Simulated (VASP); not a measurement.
Write the native input for VASP 6.6.1 that does the following.

- Task: single point
- Functional: r2SCAN
- Potentials or basis: VASP PAW PBE potentials, release 64 (Ti_sv)
- Cutoff: 520 eV
- k mesh: 12 × 12 × 18
- Occupations: gaussian, width 0.15 eV
- Spin: no spin polarisation
- Dipole correction: no
- Further INCAR settings: ALGO = Normal; EDIFF = 1e-06; NBANDS = 25

Ti:

```
Ti
1.0
     4.82231    0.00000    0.00000
    -2.41116    4.17624    0.00000
     0.00000    0.00000    2.53453
Ti
3
Direct
  0.00000 0.00000 0.00000
  0.33333 0.66667 0.50000
  0.66667 0.33333 0.50000
```

This isn't the form of Ti at room conditions, which is hcp.

This cell differs from its parent crystal: ratio of the length along z to the lengths across it x 0.85, volume and fractional coordinates fixed.

One way to write it, as run:

POSCAR

```
Ti
1.0
    4.8223106528      0.0000000000      0.0000000000
   -2.4111553264      4.1762435303      0.0000000000
    0.0000000000      0.0000000000      2.5345286534
Ti
3
Direct
    0.0000000000      0.0000000000      0.0000000000
    0.3333333333      0.6666666667      0.5000000000
    0.6666666667      0.3333333333      0.5000000000
```

INCAR.step1

```
PREC     = Accurate       # precision mode
ENCUT    = 520            # plane-wave cutoff, eV
ISMEAR   = 0              # smearing method
SIGMA    = 0.15           # smearing width, eV
LREAL    = False          # projectors in reciprocal space
LASPH    = True           # aspherical terms in the spheres
NELM     = 100            # most SCF steps
NBANDS   = 25             # bands
GGA      = PE             # functional
ALGO     = Normal         # electronic algorithm
EDIFF    = 1E-4           # SCF threshold, eV
LWAVE    = True           # write WAVECAR
LCHARG   = False          # write CHGCAR
```

INCAR.step2

```
PREC     = Accurate       # precision mode
ENCUT    = 520            # plane-wave cutoff, eV
EDIFF    = 1E-6           # SCF threshold, eV
ISMEAR   = 0              # smearing method
SIGMA    = 0.15           # smearing width, eV
LREAL    = False          # projectors in reciprocal space
LASPH    = True           # aspherical terms in the spheres
NELM     = 100            # most SCF steps
ALGO     = Normal         # electronic algorithm
ISIF     = 2              # what is computed and relaxed
LWAVE    = False          # write WAVECAR
LCHARG   = False          # write CHGCAR
METAGGA  = R2SCAN         # meta-GGA
LMIXTAU  = True         
NBANDS   = 25             # bands
ISTART   = 1
```

KPOINTS

```
regular mesh
0
Gamma
  12 12 18
```

Potentials or basis: VASP PAW PBE potentials, release 64 (Ti_sv).

Command:

```sh
$ cat potpaw_PBE.64/Ti_sv/POTCAR > POTCAR
$ cp INCAR.step1 INCAR
$ mpirun -np 1 vasp_std > vasp.out
$ cp INCAR.step2 INCAR
$ mpirun -np 1 vasp_std > vasp.out
```

It gave:

| Property | Result |
| --- | --- |
| Pressure | 1.3 GPa |
| Band gap on the k mesh | zero (bands 18 and 19 overlap by 1.11 eV) |

Caveat: the stress differs along the axes, from -0 to 5 GPa; the PAW data sets were made with another functional, which shifts forces and pressure a little.

Run time: 13 min on 1 thread of Intel(R) Xeon(R) Platinum 8375C CPU @ 2.90GHz (Ice Lake), with other jobs on the host, peak memory 0.3 GiB.
